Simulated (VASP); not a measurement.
# HgTe in VASP: a series of runs

The runs below take HgTe through single point, with PBEsol.

Everything below comes from runs of VASP 6.6.1. Logs are shortened: lines on timing, memory, paths and dates and some standing lists are left out, and cuts for length are marked.

## Step 1: The cell of the first run

The cell holds a slab with vacuum, 4 atoms: a = 4.581 Å, b = 4.581 Å, c = 18.461 Å, α = 90.00°, β = 90.00°, γ = 140.19°.

## Step 2: Single point, PBEsol

File INCAR:

```
  ALGO = Normal
  DIPOL = 0.5 0.5 0.500
  EDIFF = 1E-6
  EFIELD = 0.05
  ENCUT = 400
  GGA = PS
  GGA_COMPAT = False
  IDIPOL = 3
  ISIF = 2
  ISMEAR = -1
  LASPH = True
  LCHARG = True
  LDIPOL = True
  LELF = True
  LREAL = False
  LVACPOTAV = True
  LVHAR = True
  LWAVE = False
  NBANDS = 26
  NELM = 120
  NELMDL = -8
  PREC = Accurate
  SIGMA = 0.15
```

File KPOINTS:

```
k-points
0
Gamma
  5 5 1
```

File POSCAR:

```
HgTe
1.0
    4.5807373659      0.0000000000      0.0000000000
   -3.5190045688      2.9325350228      0.0000000000
    0.0000000000      0.0000000000     18.4606996023
Hg Te
2 2
Direct
    0.0000000000      0.5000000000      0.4416715894
    0.5000000000      0.0000000000      0.6749852319
    0.0000000000      0.0000000000      0.3250147681
    0.5000000000      0.5000000000      0.5583284106
```

Potentials or basis: VASP PAW PBE potentials, release 64 (Hg, Te).

The run is started by

```bash
$ cat potpaw_PBE.64/Hg/POTCAR potpaw_PBE.64/Te/POTCAR > POTCAR
$ mpirun -np 1 vasp_std > vasp.out
```

OUTCAR:

```text
EDIFF = 1E-6
   ENCUT = 400
   GGA = PS
   ISIF = 2
   ISMEAR = -1
   LASPH = True
   LREAL = False
   NELM = 120
   NELMDL = -8
   PREC = Accurate

 ion  position               nearest neighbor table
   1  0.000  0.500  0.442-   4 3.14   4 3.14   3 3.14   3 3.14
   2  0.500  0.000  0.675-   4 3.14   4 3.14
   3  0.000  0.000  0.325-   1 3.14   1 3.14
   4  0.500  0.500  0.558-   1 3.14   1 3.14   2 3.14   2 3.14

  LATTYP: Found a base centered orthorhombic cell.
 ALAT       =     3.1188200000
 B/A-ratio  =     2.7620273489
 C/A-ratio  =     5.9191295433

  Lattice vectors:

 A1 = (   4.5807373659,   0.0000000000,   0.0000000000)
 A2 = (  -3.5190045688,   2.9325350228,   0.0000000000)
 A3 = (   0.0000000000,   0.0000000000,  18.4606996023)

Analysis of symmetry for initial positions (statically):
=====================================================================
 Subroutine PRICEL returns:
 Original cell was already a primitive cell.

 Routine SETGRP: Setting up the symmetry group for a
 base centered orthorhombic supercell.

 Subroutine GETGRP returns: Found  2 space group operations
 (whereof  2 operations were pure point group operations)
 out of a pool of  8 trial point group operations.

The static configuration has the point symmetry C_2 .

Analysis of symmetry for dynamics (positions and initial velocities):
=====================================================================
 An external electric field (EFIELD) may reduce the allowed symmetry operations
 Subroutine PRICEL returns:
 Original cell was already a primitive cell.

 Routine SETGRP: Setting up the symmetry group for a
 base centered orthorhombic supercell.

 Subroutine GETGRP returns: Found  2 space group operations
 (whereof  2 operations were pure point group operations)
 out of a pool of  8 trial point group operations.

The dynamic configuration has the point symmetry C_2 .

 Subroutine INISYM returns: Found  2 space group operations
 (whereof  2 operations are pure point group operations),
 and found     1 'primitive' translations

----------------------------------------------------------------------------------------

                                     Primitive cell

  volume of cell :     247.9858

  direct lattice vectors                    reciprocal lattice vectors
     4.580737366  0.000000000  0.000000000     0.218305465  0.261963769  0.000000000
    -3.519004569  2.932535023  0.000000000     0.000000000  0.341001895  0.000000000
     0.000000000  0.000000000 18.460699602     0.000000000  0.000000000  0.054169128

  length of vectors
     4.580737366  4.580737366 18.460699602     0.341001895  0.341001895  0.054169128

  position of ions in fractional coordinates (direct lattice)
     0.000000000  0.500000000  0.441671589
[... 79 lines left out ...]
   TEBEG  =    0.0;   TEEND  =   0.0 temperature during run
   PSTRESS=    0.0 pullay stress
   NELECT =      36.0000    total number of electrons
   NUPDOWN=      -1.0000    fix difference up-down
   EMIN   =  10.00;   EMAX   =-10.00  energy-range for DOS
   EFERMI =   0.00;   METHOD = LEGACY
   ISMEAR =    -1;   SIGMA  =   0.15  broadening in eV -4-tet -1-fermi 0-gaus
   EFERMI_NEDOS =   21; number of points for ismear=-14 and -15
   IALGO  =     38    algorithm
   IMIX   =      4    mixing-type and parameters
     AMIX     =   0.40;   BMIX     =  1.00
     AMIX_MAG =   1.60;   BMIX_MAG =  1.00
  volume/ion in A,a.u.               =      62.00       418.37
  Fermi-wavevector in a.u.,A,eV,Ry     =   0.860399  1.625919 10.072217  0.740287
  Thomas-Fermi vector in A             =   1.977898
   LORBIT       =      0    0 simple, 1 ext, 2 COOP (PROOUT), +10 PAW based schemes
   GGA     = PS    functional components
   LHFCALC =     F    Hartree Fock is set to
   AEXX    =    0.0000 exact exchange contribution
   IVDW    =     0    specifies the selected vdW correction
   LEPSILON=     F    determine dielectric tensor
   LRPA    =     F    only Hartree local field effects (RPA)
 non-spin polarized calculation
  energy-cutoff  :      400.00
  volume of cell :      247.99
 maximum number of plane-waves:      4524
 NGX is ok and might be reduce to    30

 dipolmoment           0.000000      0.000000      0.004034 electrons x Angstroem

 number of electron      35.9999994 magnetization

 dipolmoment           0.000000      0.000000     -0.002121 electrons x Angstroem

 Free energy of the ion-electron system (eV)
  ---------------------------------------------------
  ext. energy  EPLUGINS =         0.00000000
  ---------------------------------------------------
  free energy    TOTEN  =        -7.06493926 eV

  energy without entropy =       -6.78231786  energy(sigma->0) =       -6.92362856

 E-fermi :  -0.7611     XC(G=0):  -5.4215

 val. band max:       -0.7709486236   @ k =   0.2000   0.0000   0.0000
 cond. band min:      -0.7174351986   @ k =   0.0000   0.2000   0.0000
 fundamental gap:      0.0535134250
 Fermi energy:        -0.7610801597

 k-point     1 :       0.0000    0.0000    0.0000
  band No.  band energies     occupation
      1     -12.8498      2.00000
      2     -12.3595      2.00000
      3      -8.0117      2.00000
      4      -7.6589      2.00000
      5      -7.3636      2.00000
      6      -7.3131      2.00000
[... 366 lines left out ...]
     25       5.2997      0.00000
     26       6.2256      0.00000

------------------------ aborting loop because EDIFF is reached ----------------------------------------

  FORCE on cell =-STRESS in cart. coord.  units (eV):
  Direction    XX          YY          ZZ          XY          YZ          ZX
  --------------------------------------------------------------------------------------
  -------------------------------------------------------------------------------------
  Total       -2.5837679     -2.2529216     -2.6888031      0.5689941      0.0000000      0.0000000
  in kB      -16.6931129    -14.5555933    -17.3717199      3.6761365      0.0000000      0.0000000
  external PRESSURE =     -16.2068087 kB  Pullay stress =       0.0000000 kB

 VOLUME and BASIS-vectors are now :
 -----------------------------------------------------------------------------
  energy-cutoff  :      400.00
  volume of cell :      247.99
      direct lattice vectors                 reciprocal lattice vectors
     4.580737366  0.000000000  0.000000000     0.218305465  0.261963769  0.000000000
    -3.519004569  2.932535023  0.000000000     0.000000000  0.341001895  0.000000000
     0.000000000  0.000000000 18.460699602     0.000000000  0.000000000  0.054169128

 POSITION                                       TOTAL-FORCE (eV/Angst)
 -----------------------------------------------------------------------------------
     -1.75950      1.46627      8.15357         0.000000      0.000000     -0.252731
      2.29037      0.00000     12.46070         0.000000      0.000000     -0.131218
      0.00000      0.00000      6.00000         0.000000      0.000000      0.675540
      0.53087      1.46627     10.30713         0.000000      0.000000     -0.291591
 -----------------------------------------------------------------------------------
    total drift:                               -0.000000     -0.000000     -0.000340

  FREE ENERGIE OF THE ION-ELECTRON SYSTEM (eV)
  ---------------------------------------------------
  free  energy   TOTEN  =        -7.0649392578 eV

  energy  without entropy=       -6.7823178639  energy(sigma->0) =       -6.92362856

 vacuum level on the upper side and lower side of the slab         3.807         4.611
```

stdout:

```text
POSCAR found type information on POSCAR HgTe
 POSCAR found :  2 types and       4 ions
 scaLAPACK will be used
 -----------------------------------------------------------------------------
[... 23 lines left out ...]
|     Did not find any points to average over, which means that no vacuum     |
|     field-free region was found. Please increase the size of  your cell     |
|     in the dimension of the dipole correction to obtain accurate            |
|     workfunction values.                                                    |
|                                                                             |
 -----------------------------------------------------------------------------
```

Wall time 3.5 min (1 thread of Intel Xeon (Emerald Rapids), shared host); peak memory 0.34 GiB.

Results:

```yaml
Free_energy: -7.0649 eV
Largest_force: 0.676 eV/Å
Band_gap_on_the_k_mesh: zero (bands 18 and 19 overlap by 0.44 eV)
```

Forces in eV/Å, atoms in the order of the input:
```
Hg   0.000  0.000 -0.253
Hg   0.000  0.000 -0.131
Te   0.000  0.000  0.676
Te   0.000  0.000 -0.292
```

Caveat: the k points lie up to 0.43 Å⁻¹ apart; the PAW data sets were made with another functional, which shifts forces and pressure a little; spin-orbit coupling is left out, which moves the levels of the heavy elements.

## Step 3: Single point, PBEsol

File INCAR:

```
SYSTEM = HgTe
  ALGO = Normal
  DIPOL = 0.5 0.5 0.500
  EDIFF = 1E-6
  EFIELD = 0.1
  ENCUT = 400
  GGA = PS
  GGA_COMPAT = .False.
  IDIPOL = 3
  ISIF = 2
  ISMEAR = -1
  LASPH = .True.
  LCHARG = .True.
  LDIPOL = .True.
  LELF = .True.
  LREAL = .False.
  LVACPOTAV = .True.
  LVHAR = .True.
  LWAVE = .False.
  NBANDS = 26
  NELM = 120
  NELMDL = -8
  PREC = Accurate
  SIGMA = 0.15
```

File KPOINTS:

```
k-points
0
Gamma
  5 5 1
  0 0 0
```

POSCAR is that of step 2.

Potentials or basis: VASP PAW PBE potentials, release 64 (Hg, Te).

The run is started by

```bash
$ cat potpaw_PBE.64/Hg/POTCAR potpaw_PBE.64/Te/POTCAR > POTCAR
$ mpirun -np 1 vasp_std > vasp.out
```

OUTCAR:

```text
SYSTEM = HgTe
   EDIFF = 1E-6
   ENCUT = 400
   GGA = PS
   ISIF = 2
   ISMEAR = -1
   LASPH = .True.
   LREAL = .False.
   NELM = 120
   NELMDL = -8
   PREC = Accurate

 ion  position               nearest neighbor table
   1  0.000  0.500  0.442-   4 3.14   4 3.14   3 3.14   3 3.14
   2  0.500  0.000  0.675-   4 3.14   4 3.14
   3  0.000  0.000  0.325-   1 3.14   1 3.14
   4  0.500  0.500  0.558-   1 3.14   1 3.14   2 3.14   2 3.14

  LATTYP: Found a base centered orthorhombic cell.
 ALAT       =     3.1188200000
 B/A-ratio  =     2.7620273489
 C/A-ratio  =     5.9191295433

  Lattice vectors:

 A1 = (   4.5807373659,   0.0000000000,   0.0000000000)
 A2 = (  -3.5190045688,   2.9325350228,   0.0000000000)
 A3 = (   0.0000000000,   0.0000000000,  18.4606996023)

Analysis of symmetry for initial positions (statically):
=====================================================================
 Subroutine PRICEL returns:
 Original cell was already a primitive cell.

 Routine SETGRP: Setting up the symmetry group for a
 base centered orthorhombic supercell.

 Subroutine GETGRP returns: Found  2 space group operations
 (whereof  2 operations were pure point group operations)
 out of a pool of  8 trial point group operations.

The static configuration has the point symmetry C_2 .

Analysis of symmetry for dynamics (positions and initial velocities):
=====================================================================
 An external electric field (EFIELD) may reduce the allowed symmetry operations
 Subroutine PRICEL returns:
 Original cell was already a primitive cell.

 Routine SETGRP: Setting up the symmetry group for a
 base centered orthorhombic supercell.

 Subroutine GETGRP returns: Found  2 space group operations
 (whereof  2 operations were pure point group operations)
 out of a pool of  8 trial point group operations.

The dynamic configuration has the point symmetry C_2 .
[... 112 lines left out ...]
  volume/ion in A,a.u.               =      62.00       418.37
  Fermi-wavevector in a.u.,A,eV,Ry     =   0.860399  1.625919 10.072217  0.740287
  Thomas-Fermi vector in A             =   1.977898
   LORBIT       =      0    0 simple, 1 ext, 2 COOP (PROOUT), +10 PAW based schemes
   GGA     = PS    functional components
   LHFCALC =     F    Hartree Fock is set to
   AEXX    =    0.0000 exact exchange contribution
   IVDW    =     0    specifies the selected vdW correction
   LEPSILON=     F    determine dielectric tensor
   LRPA    =     F    only Hartree local field effects (RPA)
 non-spin polarized calculation
  energy-cutoff  :      400.00
  volume of cell :      247.99
 maximum number of plane-waves:      4524
 NGX is ok and might be reduce to    30

 dipolmoment           0.000000      0.000000     -0.138969 electrons x Angstroem

 number of electron      35.9999994 magnetization

 dipolmoment           0.000000      0.000000      0.031719 electrons x Angstroem

 Free energy of the ion-electron system (eV)
  ---------------------------------------------------
  ext. energy  EPLUGINS =         0.00000000
  ---------------------------------------------------
  free energy    TOTEN  =        -7.06567856 eV

  energy without entropy =       -6.78290112  energy(sigma->0) =       -6.92428984

 E-fermi :  -0.7606     XC(G=0):  -5.4208

 val. band max:       -0.7701185421   @ k =   0.4000   0.4000   0.0000
 cond. band min:      -0.7166145710   @ k =   0.0000   0.2000   0.0000
 fundamental gap:      0.0535039711
 Fermi energy:        -0.7605530097

 k-point     1 :       0.0000    0.0000    0.0000
  band No.  band energies     occupation
      1     -12.8489      2.00000
      2     -12.3581      2.00000
      3      -8.0106      2.00000
      4      -7.6608      2.00000
      5      -7.3626      2.00000
      6      -7.3121      2.00000
[... 366 lines left out ...]
     25       5.2966      0.00000
     26       6.2339      0.00000

------------------------ aborting loop because EDIFF is reached ----------------------------------------

  FORCE on cell =-STRESS in cart. coord.  units (eV):
  Direction    XX          YY          ZZ          XY          YZ          ZX
  --------------------------------------------------------------------------------------
  -------------------------------------------------------------------------------------
  Total       -2.5920997     -2.2599599     -2.6880374      0.5697085      0.0000000      0.0000000
  in kB      -16.7469423    -14.6010662    -17.3667734      3.6807519      0.0000000      0.0000000
  external PRESSURE =     -16.2382606 kB  Pullay stress =       0.0000000 kB

 VOLUME and BASIS-vectors are now :
 -----------------------------------------------------------------------------
  energy-cutoff  :      400.00
  volume of cell :      247.99
      direct lattice vectors                 reciprocal lattice vectors
     4.580737366  0.000000000  0.000000000     0.218305465  0.261963769  0.000000000
    -3.519004569  2.932535023  0.000000000     0.000000000  0.341001895  0.000000000
     0.000000000  0.000000000 18.460699602     0.000000000  0.000000000  0.054169128

 POSITION                                       TOTAL-FORCE (eV/Angst)
 -----------------------------------------------------------------------------------
     -1.75950      1.46627      8.15357        -0.000000      0.000000     -0.255223
      2.29037      0.00000     12.46070         0.000000      0.000000     -0.129938
      0.00000      0.00000      6.00000        -0.000000      0.000000      0.676639
      0.53087      1.46627     10.30713        -0.000000      0.000000     -0.291479
 -----------------------------------------------------------------------------------
    total drift:                               -0.000000     -0.000000     -0.000374

  FREE ENERGIE OF THE ION-ELECTRON SYSTEM (eV)
  ---------------------------------------------------
  free  energy   TOTEN  =        -7.0656785585 eV

  energy  without entropy=       -6.7829011242  energy(sigma->0) =       -6.92428984

 vacuum level on the upper side and lower side of the slab         3.633         4.783
```

stdout:

```text
POSCAR found type information on POSCAR HgTe
 POSCAR found :  2 types and       4 ions
 scaLAPACK will be used
 -----------------------------------------------------------------------------
[... 23 lines left out ...]
|     Did not find any points to average over, which means that no vacuum     |
|     field-free region was found. Please increase the size of  your cell     |
|     in the dimension of the dipole correction to obtain accurate            |
|     workfunction values.                                                    |
|                                                                             |
 -----------------------------------------------------------------------------
```

It took 2 min on 1 thread of Intel Xeon 8481C, shared host; peak memory 0.34 GiB.

What came out:

| Item | Value |
| --- | --- |
| Free energy | -7.0657 eV |
| Largest force | 0.677 eV/Å |
| Band gap on the k mesh | zero (bands 18 and 19 overlap by 0.44 eV) |

Forces in eV/Å, atoms in the order of the input:
```
Hg   0.000  0.000 -0.255
Hg   0.000  0.000 -0.130
Te   0.000  0.000  0.677
Te   0.000  0.000 -0.291
```

Caveat: the k points lie up to 0.43 Å⁻¹ apart; the PAW data sets were made with another functional, which shifts forces and pressure a little; spin-orbit coupling is left out, which moves the levels of the heavy elements.

The gap in the log of VASP goes by the Fermi energy; the results here count the filled bands.